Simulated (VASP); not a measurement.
# Ti3O (P-31c) in VASP: single point with PBEsol

Aim: the single point of Ti3O with PBEsol.

Program: VASP 6.6.1. These are calculated values, not measurements. Logs are shortened: lines on timing, memory, paths and dates and some standing lists are left out, and cuts for length are marked.

## Step 1: The cell of the first run

The structure is trigonal, space group P-31c (No. 163). Conventional cell: a = 5.150 Å, b = 5.150 Å, c = 9.560 Å, α = 90.00°, β = 90.00°, γ = 120.00°. Within 3.1 Å of Ti (site symmetry 1) lie 2 O at 2.11 Å and 12 Ti at 2.84 to 3.07 Å. Within 2.8 Å of O (site symmetry 32) lie 6 Ti at 2.11 Å. Within 2.8 Å of O (site symmetry 32) lie 6 Ti at 2.11 Å.

## Step 2: Single point, PBEsol

Input file INCAR:

```
ALGO = Normal ; EDIFF = 1E-6
ENCUT = 520 ; GGA = PS
ISIF = 2 ; ISMEAR = 0
LASPH = True ; LCHARG = True
LELF = True ; LREAL = Auto
LVHAR = True ; LWAVE = False
NBANDS = 98 ; NELM = 60
PREC = Accurate ; SIGMA = 0.1
```

Input file KPOINTS:

```
k-points
0
Gamma
  12 12 4
```

Input file POSCAR:

```
Ti3O
1.0
    5.1500000000      0.0000000000      0.0000000000
   -2.5750000000      4.4600308295      0.0000000000
    0.0000000000      0.0000000000      9.5600000000
Ti O
12 4
Direct
    0.3339433998      1.0076568435      0.1186605137
   -0.0076568435      0.3262865563      0.1186605137
    0.6737134437      0.6660566002      0.1186605137
   -0.0076568435      0.6660566002      0.3813394863
    0.6737134437      1.0076568435      0.3813394863
    0.3339433998      0.3262865563      0.3813394863
    0.6660566002     -0.0076568435      0.8813394863
    1.0076568435      0.6737134437      0.8813394863
    0.3262865563      0.3339433998      0.8813394863
    1.0076568435      0.3339433998      0.6186605137
    0.3262865563     -0.0076568435      0.6186605137
    0.6660566002      0.6737134437      0.6186605137
    0.6666666667      0.3333333333      0.2500000000
    0.3333333333      0.6666666667      0.7500000000
    0.0000000000      0.0000000000      0.2500000000
    0.0000000000      0.0000000000      0.7500000000
```

Potentials or basis: VASP PAW PBE potentials, release 64 (Ti_sv, O).

Launch:

```sh
$ cat potpaw_PBE.64/Ti_sv/POTCAR potpaw_PBE.64/O/POTCAR > POTCAR
$ mpirun -np 1 vasp_std > vasp.out
```

OUTCAR:

```text
EDIFF = 1E-6
   ENCUT = 520
   GGA = PS
   ISIF = 2
   ISMEAR = 0
   LASPH = True
   LREAL = Auto
   NELM = 60
   PREC = Accurate

 ion  position               nearest neighbor table
   1  0.334  0.008  0.119-  13 2.11  15 2.11   9 2.84   8 2.84   7 2.87
   2  0.992  0.326  0.119-  13 2.11  15 2.11   9 2.84   7 2.84   8 2.87
   3  0.674  0.666  0.119-  13 2.11  15 2.11   8 2.84   7 2.84   9 2.87
   4  0.992  0.666  0.381-  13 2.11  15 2.11  12 2.84  11 2.84  10 2.87
   5  0.674  0.008  0.381-  13 2.11  15 2.11  10 2.84  12 2.84  11 2.87
   6  0.334  0.326  0.381-  13 2.11  15 2.11  10 2.84  11 2.84  12 2.87
   7  0.666  0.992  0.881-  14 2.11  16 2.11   3 2.84   2 2.84   1 2.87
   8  0.008  0.674  0.881-  14 2.11  16 2.11   3 2.84   1 2.84   2 2.87
   9  0.326  0.334  0.881-  14 2.11  16 2.11   2 2.84   1 2.84   3 2.87
  10  0.008  0.334  0.619-  14 2.11  16 2.11   6 2.84   5 2.84   4 2.87
  11  0.326  0.992  0.619-  14 2.11  16 2.11   4 2.84   6 2.84   5 2.87
  12  0.666  0.674  0.619-  14 2.11  16 2.11   4 2.84   5 2.84   6 2.87
  13  0.667  0.333  0.250-   2 2.11   5 2.11   1 2.11   4 2.11   6 2.11   3 2.11
  14  0.333  0.667  0.750-   8 2.11  11 2.11   7 2.11  10 2.11  12 2.11   9 2.11
  15  0.000  0.000  0.250-   1 2.11   5 2.11   2 2.11   6 2.11   3 2.11   4 2.11
  16  0.000  0.000  0.750-   7 2.11  11 2.11   8 2.11  12 2.11   9 2.11  10 2.11

  LATTYP: Found a hexagonal cell.
 ALAT       =     5.1500000000
 C/A-ratio  =     1.8563106796

  Lattice vectors:

 A1 = (   5.1500000000,   0.0000000000,   0.0000000000)
 A2 = (  -2.5750000000,   4.4600308295,   0.0000000000)
 A3 = (   0.0000000000,   0.0000000000,   9.5600000000)

Analysis of symmetry for initial positions (statically):
=====================================================================
 Subroutine PRICEL returns:
 Original cell was already a primitive cell.

 Routine SETGRP: Setting up the symmetry group for a
 hexagonal supercell.

 Subroutine GETGRP returns: Found 12 space group operations
 (whereof  6 operations were pure point group operations)
 out of a pool of 24 trial point group operations.

The static configuration has the point symmetry S_6 .
 The point group associated with its full space group is D_3d.

Analysis of symmetry for dynamics (positions and initial velocities):
=====================================================================
 Subroutine PRICEL returns:
 Original cell was already a primitive cell.

 Routine SETGRP: Setting up the symmetry group for a
 hexagonal supercell.

 Subroutine GETGRP returns: Found 12 space group operations
 (whereof  6 operations were pure point group operations)
 out of a pool of 24 trial point group operations.

The dynamic configuration has the point symmetry S_6 .
 The point group associated with its full space group is D_3d.

 Subroutine INISYM returns: Found 12 space group operations
 (whereof  6 operations are pure point group operations),
 and found     1 'primitive' translations

----------------------------------------------------------------------------------------

                                     Primitive cell

  volume of cell :     219.5852

  direct lattice vectors                    reciprocal lattice vectors
     5.150000000  0.000000000  0.000000000     0.194174757  0.112106848  0.000000000
    -2.575000000  4.460030829  0.000000000     0.000000000  0.224213697  0.000000000
     0.000000000  0.000000000  9.560000000     0.000000000  0.000000000  0.104602510

  length of vectors
     5.150000000  5.150000000  9.560000000     0.224213697  0.224213697  0.104602510

  position of ions in fractional coordinates (direct lattice)
     0.333943400  0.007656844  0.118660514
     0.992343156  0.326286556  0.118660514
     0.673713444  0.666056600  0.118660514
     0.992343156  0.666056600  0.381339486
     0.673713444  0.007656844  0.381339486
     0.333943400  0.326286556  0.381339486
[... 8 lines left out ...]
     0.000000000  0.000000000  0.250000000
     0.000000000  0.000000000  0.750000000

  ion indices of the primitive-cell ions
   primitive index   ion index
                 1           1
                 2           2
                 3           3
                 4           4
                 5           5
                 6           6
[... 8 lines left out ...]
                15          15
                16          16

----------------------------------------------------------------------------------------

 KPOINTS: k-points

Automatic generation of k-mesh.
 Grid dimensions read from file:
 generate k-points for:   12   12    4

 Generating k-lattice:

  Cartesian coordinates                     Fractional coordinates (reciprocal lattice)
     0.016181230  0.009342237  0.000000000     0.083333333  0.000000000  0.000000000
     0.000000000  0.018684475  0.000000000     0.000000000  0.083333333  0.000000000
     0.000000000  0.000000000  0.026150628     0.000000000  0.000000000  0.250000000

  Length of vectors
     0.018684475  0.018684475  0.026150628

  Shift w.r.t. Gamma in fractional coordinates (k-lattice)
     0.000000000  0.000000000  0.000000000

 Subroutine IBZKPT returns following result:
 ===========================================

 Found     69 irreducible k-points:

 Following reciprocal coordinates:
            Coordinates               Weight
  0.000000  0.000000  0.000000      1.000000
  0.083333 -0.000000  0.000000      6.000000
  0.166667  0.000000  0.000000      6.000000
  0.250000 -0.000000  0.000000      6.000000
  0.333333  0.000000  0.000000      6.000000
  0.416667 -0.000000  0.000000      6.000000
[... 16 lines left out ...]
  0.250000 -0.000000  0.250000     12.000000
  0.333333  0.000000  0.250000     12.000000
 [... further k-points ...]
   k-points           NKPTS =     69   k-points in BZ     NKDIM =     69   number of bands    NBANDS=     98
   number of dos      NEDOS =    301   number of ions     NIONS =     16
   total plane-waves  NPLWV = 115200
   dimension x,y,z NGX =    40 NGY =   40 NGZ =   72
   dimension x,y,z NGXF=    80 NGYF=   80 NGZF=  144
   ions per type =              12   4
   NGX,Y,Z   is equivalent  to a cutoff of  12.91, 12.91, 12.52 a.u.
   NGXF,Y,Z  is equivalent  to a cutoff of  25.82, 25.82, 25.04 a.u.
 SYSTEM =  unknown system
   PREC   = accura    normal or accurate (medium, high low for compatibility)
   ISTART =      0    job   : 0-new  1-cont  2-samecut
   ICHARG =      2    charge: 1-file 2-atom 10-const
   ISPIN  =      1    spin polarized calculation?
   LNONCOLLINEAR =      F non collinear calculations
   LSORBIT =      F    spin-orbit coupling
   LASPH  =      T    aspherical Exc in radial PAW
   ENCUT  =  520.0 eV  38.22 Ry    6.18 a.u.   9.58  9.58 17.78*2*pi/ulx,y,z
   NELM   =     60;   NELMIN=  2; NELMDL= -5     # of ELM steps
   EDIFF  = 0.1E-05   stopping-criterion for ELM
   LREAL  =      T    real-space projection
   EDIFFG = 0.1E-04   stopping-criterion for IOM
   NSW    =      0    number of steps for IOM
   IBRION =     -1    ionic relax: 0-MD 1-quasi-New 2-CG
   NFREE  =      0    steps in history (QN), initial steepest desc. (CG)
   ISIF   =      2    stress and relaxation
   ISYM   =      2    0-nonsym 1-usesym 2-fastsym
   POTIM  = 0.5000    time-step for ionic-motion
   TEBEG  =    0.0;   TEEND  =   0.0 temperature during run
   PSTRESS=    0.0 pullay stress
   NELECT =     168.0000    total number of electrons
   NUPDOWN=      -1.0000    fix difference up-down
   EMIN   =  10.00;   EMAX   =-10.00  energy-range for DOS
   EFERMI =   0.00;   METHOD = LEGACY
   ISMEAR =     0;   SIGMA  =   0.10  broadening in eV -4-tet -1-fermi 0-gaus
   EFERMI_NEDOS =   21; number of points for ismear=-14 and -15
   IALGO  =     38    algorithm
   IMIX   =      4    mixing-type and parameters
     AMIX     =   0.40;   BMIX     =  1.00
     AMIX_MAG =   1.60;   BMIX_MAG =  1.00
  volume/ion in A,a.u.               =      13.72        92.61
  Fermi-wavevector in a.u.,A,eV,Ry     =   1.497305  2.829496 30.503203  2.241922
  Thomas-Fermi vector in A             =   2.609210
   LORBIT       =      0    0 simple, 1 ext, 2 COOP (PROOUT), +10 PAW based schemes
   GGA     = PS    functional components
   LHFCALC =     F    Hartree Fock is set to
   AEXX    =    0.0000 exact exchange contribution
   IVDW    =     0    specifies the selected vdW correction
   LEPSILON=     F    determine dielectric tensor
   LRPA    =     F    only Hartree local field effects (RPA)
 non-spin polarized calculation
 Gauss-broadening in eV      SIGMA  =   0.10
  energy-cutoff  :      520.00
  volume of cell :      219.59
 maximum number of plane-waves:      5988
 NGX is ok and might be reduce to    40

 number of electron     167.9999961 magnetization

 Free energy of the ion-electron system (eV)
  ---------------------------------------------------
  ext. energy  EPLUGINS =         0.00000000
  ---------------------------------------------------
  free energy    TOTEN  =      -144.45191957 eV

  energy without entropy =     -144.40336430  energy(sigma->0) =     -144.42764194

 E-fermi :   8.8566     XC(G=0): -12.0883

 val. band max:        8.8560427866   @ k =  -0.0833   0.1667   0.2500
 cond. band min:       8.8567593363   @ k =  -0.0833   0.5000   0.2500
 fundamental gap:      0.0007165497
 Fermi energy:         8.8565620123

 k-point     1 :       0.0000    0.0000    0.0000
  band No.  band energies     occupation
      1     -47.9079      2.00000
      2     -47.8648      2.00000
      3     -47.8311      2.00000
      4     -47.7873      2.00000
      5     -47.7753      2.00000
      6     -47.7753      2.00000
[... 88 lines left out ...]
     95      10.2550      0.00000
     96      10.2552      0.00000

 k-point     2 :       0.0833   -0.0000    0.0000
  band No.  band energies     occupation
      1     -47.9058      2.00000
      2     -47.8631      2.00000
      3     -47.8298      2.00000
      4     -47.7865      2.00000
      5     -47.7798      2.00000
      6     -47.7790      2.00000
[... 2167 lines left out ...]
     95      10.2472      0.00000
     96      10.3151      0.00000

 k-point    24 :       0.3333    0.0000    0.2500
  band No.  band energies     occupation
      1     -47.8736      2.00000
      2     -47.8499      2.00000
      3     -47.8134      2.00000
      4     -47.8015      2.00000
      5     -47.7998      2.00000
      6     -47.7938      2.00000
[... 88 lines left out ...]
     95      10.1969      0.00000
     96      10.3508      0.00000

 [... further k-points ...]

 [bands above 96 left out]

------------------------ aborting loop because EDIFF is reached ----------------------------------------

  FORCE on cell =-STRESS in cart. coord.  units (eV):
  Direction    XX          YY          ZZ          XY          YZ          ZX
  --------------------------------------------------------------------------------------
  -------------------------------------------------------------------------------------
  Total       -6.9137438     -6.9137438    -10.3745882      0.0000000      0.0000000     -0.0000000
  in kB      -50.4453199    -50.4453199    -75.6969649      0.0000000      0.0000000     -0.0000000
  external PRESSURE =     -58.8625349 kB  Pullay stress =       0.0000000 kB

 VOLUME and BASIS-vectors are now :
 -----------------------------------------------------------------------------
  energy-cutoff  :      520.00
  volume of cell :      219.59
      direct lattice vectors                 reciprocal lattice vectors
     5.150000000  0.000000000  0.000000000     0.194174757  0.112106848  0.000000000
    -2.575000000  4.460030829  0.000000000     0.000000000  0.224213697  0.000000000
     0.000000000  0.000000000  9.560000000     0.000000000  0.000000000  0.104602510

 POSITION                                       TOTAL-FORCE (eV/Angst)
 -----------------------------------------------------------------------------------
      1.70009      0.03415      1.13439         0.011732     -0.007377     -0.022479
      4.27038      1.45525      1.13439         0.000523      0.013849     -0.022479
      1.75453      2.97063      1.13439        -0.012255     -0.006472     -0.022479
      3.39547      2.97063      3.64561         0.012255     -0.006472      0.022479
      3.44991      0.03415      3.64561        -0.011732     -0.007377      0.022479
      0.87962      1.45525      3.64561        -0.000523      0.013849      0.022479
[... 8 lines left out ...]
      0.00000      0.00000      2.39000         0.000000      0.000000     -0.000000
      0.00000      0.00000      7.17000         0.000000      0.000000      0.000000
 -----------------------------------------------------------------------------------
    total drift:                                0.000000     -0.000000      0.000000

  FREE ENERGIE OF THE ION-ELECTRON SYSTEM (eV)
  ---------------------------------------------------
  free  energy   TOTEN  =      -144.4519195697 eV

  energy  without entropy=     -144.4033643020  energy(sigma->0) =     -144.42764194
```

Run time: 30 min. Hardware: 1 thread of Intel Xeon 6975P-C (Granite Rapids), shared host; peak memory 0.92 GiB.

What came out:

```
Free energy            : -144.4519 eV
Pressure               : -5.9 GPa
Largest force          : 0.026 eV/Å
Band gap on the k mesh : zero (bands 84 and 85 overlap by 0.26 eV)
```

Forces in eV/Å, atoms in the order of the input:
```
Ti   0.012 -0.007 -0.022
Ti   0.001  0.014 -0.022
Ti  -0.012 -0.006 -0.022
Ti   0.012 -0.006  0.022
Ti  -0.012 -0.007  0.022
Ti  -0.001  0.014  0.022
Ti  -0.012  0.007  0.022
Ti  -0.001 -0.014  0.022
Ti   0.012  0.006  0.022
Ti  -0.012  0.006 -0.022
Ti   0.012  0.007 -0.022
Ti   0.001 -0.014 -0.022
O    0.000  0.000  0.000
O    0.000  0.000  0.000
O    0.000  0.000  0.000
O    0.000  0.000  0.000
```

Stress tensor (GPa, compression positive):
```
-5.04  0.00  0.00
 0.00 -5.04  0.00
 0.00  0.00 -7.57
```

Caveat: the cell stands under tension; the PAW data sets were made with another functional, which shifts forces and pressure a little.
